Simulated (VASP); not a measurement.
# MgSi2N (R-3m) in VASP: relaxation of cell and atoms with PBE

Aim: the relaxation of cell and atoms of MgSi2N with PBE.

Program: VASP 6.6.1. These are calculated values, not measurements. Logs are shortened: lines on timing, memory, paths and dates and some standing lists are left out, and cuts for length are marked.

**1. The cell of the first run**

Symmetry: R-3m, No. 166, trigonal system. Conventional cell: a = 4.271 Å, b = 4.271 Å, c = 11.608 Å, α = 90.00°, β = 90.00°, γ = 120.00°. Mg (site symmetry -3m) has 2 Si at 1.96 Å within 2.6 Å. Within 2.6 Å of Si (site symmetry 3m) lie 1 Mg at 1.96 Å and 3 N at 2.47 Å and 3 Si at 2.47 Å. Within 3.3 Å of N (site symmetry -3m) lie 6 Si at 2.47 Å and 6 Mg at 3.13 Å.

The cell was generated, and may not be a known phase.

**2. Relaxation of cell and atoms, PBE**

File INCAR:

```
PREC = Accurate
ENCUT = 840
EDIFF = 1E-7
ISMEAR = 0
SIGMA = 0.1
LREAL = F
LASPH = T
NELM = 120
ALGO = Normal
ISIF = 3
LWAVE = F
LCHARG = F
GGA = PE
IBRION = 2
NSW = 90
EDIFFG = -0.04
GGA_COMPAT = F
NELMIN = 4
```

File KPOINTS:

```
Automatic mesh
0
Gamma
  6 6 6
```

File POSCAR:

```
MgSi2N
1.0
    2.1352834800      1.2328064900      3.8693127000
   -2.1352834800      1.2328064900      3.8693127000
    0.0000000000     -2.4656129900      3.8693127000
Mg Si N
1 2 1
Direct
    0.5000000000      0.5000000000      0.5000000000
    0.3310909800      0.3310909800      0.3310909800
    0.6689090200      0.6689090200      0.6689090200
    0.0000000000      0.0000000000      0.0000000000
```

Potentials or basis: VASP PAW PBE potentials, release 64 (Mg_sv, Si, N).

Command:

```
$ cat potpaw_PBE.64/Mg_sv/POTCAR potpaw_PBE.64/Si/POTCAR potpaw_PBE.64/N/POTCAR > POTCAR
$ mpirun -np 1 vasp_std > vasp.out
```

OUTCAR:

```text
PREC = Accurate
   ENCUT = 840
   EDIFF = 1E-7
   ISMEAR = 0
   LREAL = F
   LASPH = T
   NELM = 120
   ISIF = 3
   GGA = PE
   IBRION = 2
   NSW = 90
   EDIFFG = -0.04
   NELMIN = 4

 ion  position               nearest neighbor table
   1  0.500  0.500  0.500-   2 1.96   3 1.96
   2  0.331  0.331  0.331-   1 1.96   3 2.47   3 2.47   3 2.47
   3  0.669  0.669  0.669-   1 1.96   2 2.47   2 2.47   2 2.47
   4  0.000  0.000  0.000-

  LATTYP: Found a trigonal (rhomboedric) cell.
 ALAT       =     4.5881181493
 COS(alpha) =     0.5668165156

  Lattice vectors:

 A1 = (   2.1352834800,   1.2328064900,   3.8693127000)
 A2 = (  -2.1352834800,   1.2328064900,   3.8693127000)
 A3 = (   0.0000000000,  -2.4656129900,   3.8693127000)

Analysis of symmetry for initial positions (statically):
=====================================================================
 Subroutine PRICEL returns:
 Original cell was already a primitive cell.

 Routine SETGRP: Setting up the symmetry group for a
 trigonal (rhombohedral) supercell.

 Subroutine GETGRP returns: Found 12 space group operations
 (whereof 12 operations were pure point group operations)
 out of a pool of 12 trial point group operations.

The static configuration has the point symmetry D_3d.

Analysis of symmetry for dynamics (positions and initial velocities):
=====================================================================
 Subroutine PRICEL returns:
 Original cell was already a primitive cell.

 Routine SETGRP: Setting up the symmetry group for a
 trigonal (rhombohedral) supercell.

 Subroutine GETGRP returns: Found 12 space group operations
 (whereof 12 operations were pure point group operations)
 out of a pool of 12 trial point group operations.

The dynamic configuration has the point symmetry D_3d.

 Subroutine INISYM returns: Found 12 space group operations
 (whereof 12 operations are pure point group operations),
 and found     1 'primitive' translations

----------------------------------------------------------------------------------------

                                     Primitive cell

  volume of cell :      61.1133

  direct lattice vectors                    reciprocal lattice vectors
     2.135283480  1.232806490  3.869312700     0.234160946  0.135192885  0.086147944
    -2.135283480  1.232806490  3.869312700    -0.234160946  0.135192885  0.086147944
     0.000000000 -2.465612990  3.869312700     0.000000000 -0.270385770  0.086147944

  length of vectors
[... 87 lines left out ...]
   LREAL  =      F    real-space projection
   EDIFFG = -.4E-01   stopping-criterion for IOM
   NSW    =     90    number of steps for IOM
   IBRION =      2    ionic relax: 0-MD 1-quasi-New 2-CG
   NFREE  =      1    steps in history (QN), initial steepest desc. (CG)
   ISIF   =      3    stress and relaxation
   ISYM   =      2    0-nonsym 1-usesym 2-fastsym
   POTIM  = 0.5000    time-step for ionic-motion
   TEBEG  =    0.0;   TEEND  =   0.0 temperature during run
   PSTRESS=    0.0 pullay stress
   NELECT =      23.0000    total number of electrons
   NUPDOWN=      -1.0000    fix difference up-down
   EMIN   =  10.00;   EMAX   =-10.00  energy-range for DOS
   EFERMI =   0.00;   METHOD = LEGACY
   ISMEAR =     0;   SIGMA  =   0.10  broadening in eV -4-tet -1-fermi 0-gaus
   EFERMI_NEDOS =   21; number of points for ismear=-14 and -15
   IALGO  =     38    algorithm
   IMIX   =      4    mixing-type and parameters
     AMIX     =   0.40;   BMIX     =  1.00
     AMIX_MAG =   1.60;   BMIX_MAG =  1.00
  volume/ion in A,a.u.               =      15.28       103.10
  Fermi-wavevector in a.u.,A,eV,Ry     =   1.181968  2.233595 19.007986  1.397048
  Thomas-Fermi vector in A             =   2.318231
   LORBIT       =      0    0 simple, 1 ext, 2 COOP (PROOUT), +10 PAW based schemes
   GGA     = PE    functional components
   LHFCALC =     F    Hartree Fock is set to
   AEXX    =    0.0000 exact exchange contribution
   IVDW    =     0    specifies the selected vdW correction
   LEPSILON=     F    determine dielectric tensor
   LRPA    =     F    only Hartree local field effects (RPA)
 conjugate gradient relaxation of ions
 non-spin polarized calculation
 Gauss-broadening in eV      SIGMA  =   0.10
  energy-cutoff  :      840.00
  volume of cell :       61.11
 maximum number of plane-waves:      3394
 NGX is ok and might be reduce to    48

--------------------------------------- Ionic step        1  -------------------------------------------

 number of electron      22.9999999 magnetization

 Free energy of the ion-electron system (eV)
  ---------------------------------------------------
  ext. energy  EPLUGINS =         0.00000000
  ---------------------------------------------------
  free energy    TOTEN  =       -12.28339393 eV

  energy without entropy =      -12.27309879  energy(sigma->0) =      -12.27824636

------------------------ aborting loop because EDIFF is reached ----------------------------------------

  FORCE on cell =-STRESS in cart. coord.  units (eV):
  Direction    XX          YY          ZZ          XY          YZ          ZX
  --------------------------------------------------------------------------------------
  -------------------------------------------------------------------------------------
  Total       -4.4560209     -4.4560209     35.7489539      0.0000000     -0.0000000      0.0000000
  in kB     -116.8213634   -116.8213636    937.2131819      0.0000000     -0.0000008      0.0000000
  external PRESSURE =     234.5234850 kB  Pullay stress =       0.0000000 kB
[... 968 lines left out ...]
      4     -38.8175      2.00000
      5      -9.2472      2.00000
      6      -4.7137      2.00000
      7      -2.7778      2.00000
      8       0.1809      2.00000
      9       1.4688      2.00000
     10       2.4511      2.00000
     11       3.8074      2.00000
     12       4.3130      0.81813
     13       5.9165      0.00000
     14       7.3793      0.00000
     15       8.7699      0.00000

 [... further k-points ...]

[... ionic steps 4 to 16 ...]

--------------------------------------- Ionic step       17  -------------------------------------------

 number of electron      22.9999999 magnetization

------------------------ aborting loop because EDIFF is reached ----------------------------------------
[... 71 lines left out ...]
--------------------------------------- Ionic step       19  -------------------------------------------

 number of electron      23.0000002 magnetization

 Free energy of the ion-electron system (eV)
  ---------------------------------------------------
  ext. energy  EPLUGINS =         0.00000000
  ---------------------------------------------------
  free energy    TOTEN  =       -17.80797159 eV

  energy without entropy =      -17.80197332  energy(sigma->0) =      -17.80497246

 E-fermi :   6.5568     XC(G=0): -10.2120

 val. band max:        6.4657143211   @ k =   0.0000   0.0000   0.0000
 cond. band min:       6.5772791775   @ k =   0.1667  -0.0000   0.0000
 fundamental gap:      0.1115648564
 Fermi energy:         6.5567561868
[... 463 lines left out ...]
  FREE ENERGIE OF THE ION-ELECTRON SYSTEM (eV)
  ---------------------------------------------------
  free  energy   TOTEN  =       -17.8079715876 eV

  energy  without entropy=      -17.8019733243  energy(sigma->0) =      -17.80497246

 reached required accuracy - stopping structural energy minimisation
```

OSZICAR:

```text
N       E                     dE             d eps       ncg     rms          rms(c)
DAV:   1     0.179303642532E+03    0.17930E+03   -0.16261E+04   960   0.208E+03
[... 210 lines left out ...]
DAV:   3    -0.178080682654E+02    0.16684E-02   -0.73460E-03  1456   0.805E-01    0.137E-01
DAV:   4    -0.178079158604E+02    0.15240E-03   -0.17876E-03  1384   0.337E-01    0.508E-02
DAV:   5    -0.178079506292E+02   -0.34769E-04   -0.18550E-04  1233   0.156E-01    0.216E-02
DAV:   6    -0.178079714209E+02   -0.20792E-04   -0.50338E-05  1422   0.652E-02    0.771E-03
DAV:   7    -0.178079713863E+02    0.34659E-07   -0.10327E-05  1620   0.340E-02    0.780E-03
DAV:   8    -0.178079716154E+02   -0.22917E-06   -0.12080E-06  1107   0.131E-02    0.177E-03
DAV:   9    -0.178079715876E+02    0.27861E-07   -0.30108E-08   564   0.205E-03
  19 F= -.17807972E+02 E0= -.17804972E+02  d E =-.146248E-02
```

Run time: 11 min. Hardware: 1 thread of Intel Xeon 6975P-C (Granite Rapids), shared host; peak memory 0.41 GiB.

What came out:

- Free energy: -17.8080 eV
- Relaxed volume: 15.10 Å³/atom
- Relaxed cell: a = 5.756 Å, b = 5.756 Å, c = 5.756 Å, α = 36.50°, β = 36.50°, γ = 36.50°
- Space group after relaxing (to 0.1 Å): R-3m (No. 166)
- Energy gained by relaxing: 1381.1 meV/atom
- Ionic steps: 19
- Pressure after relaxing: 0.0 GPa
- Largest force after relaxing: 0.016 eV/Å
- Band gap on the k mesh: zero (an odd number of electrons rules out a gap without spin polarisation)

Forces in eV/Å, atoms in the order of the input:
```
Mg   0.000  0.000  0.000
Si   0.000  0.000  0.016
Si   0.000  0.000 -0.016
N    0.000  0.000  0.000
```

The path:
```tsv
step	energy change (eV)	largest force (eV/Å)	pressure (GPa)	volume (Å³)
1	0.0000	9.2707	23.45	61.11
2	-4.5152	0.1092	-13.43	78.31
3	-4.6227	0.3754	-8.88	71.13
4	-4.6383	0.2581	-9.85	72.19
5	-5.1887	0.8569	-2.23	62.68
6	-5.2265	1.0640	1.16	60.36
7	-5.2272	1.1036	1.85	59.95
8	-5.3383	0.7181	1.92	59.27
9	-5.4466	0.2918	2.58	58.14
10	-5.1852	1.3547	6.34	55.73
11	-5.4576	0.2383	2.89	57.62
12	-5.4600	0.0766	2.71	57.78
13	-5.4924	0.2831	-1.13	60.51
14	-5.4924	0.2819	-1.10	60.50
15	-5.5203	0.1341	-0.88	60.83
16	-5.5231	0.0748	-0.78	60.94
17	-5.5231	0.0682	-0.78	60.95
18	-5.5234	0.0321	0.74	59.94
19	-5.5246	0.0158	0.02	60.41
```

Final structure:
```
Mg Si N
1.0
     1.80271    1.04079    5.36638
    -1.80271    1.04079    5.36638
     0.00000   -2.08159    5.36638
Mg Si N
1 2 1
Direct
  0.50000 0.50000 0.50000
  0.28836 0.28836 0.28836
  0.71164 0.71164 0.71164
  0.00000 0.00000 0.00000
```

Levels at points of the mesh, in eV from the Fermi level:
```csv
k point,band 8,band 9,band 10,band 11,band 12,band 13,band 14,band 15
"(0.00, 0.00, 0.00)",-4.88,-4.88,-3.54,-0.25,-0.25,-0.09,3.13,5.05
"(0.50, 0.00, 0.00)",-5.82,-5.02,-3.18,-2.09,0.10,0.66,2.03,3.03
"(0.50, 0.50, 0.00)",-5.53,-5.46,-3.99,-1.88,1.68,1.80,3.16,3.21
"(0.50, 0.50, 0.50)",-4.89,-4.89,-2.03,-0.52,-0.22,-0.22,2.83,3.87
```

Caveat: a cell axis changed by over 15 % at a fixed basis, so the end point is rough; an odd number of electrons without spin polarisation forces a metal; a magnetic or distorted state may lie lower.

The gap in the log of VASP goes by the Fermi energy; the results here count the filled bands.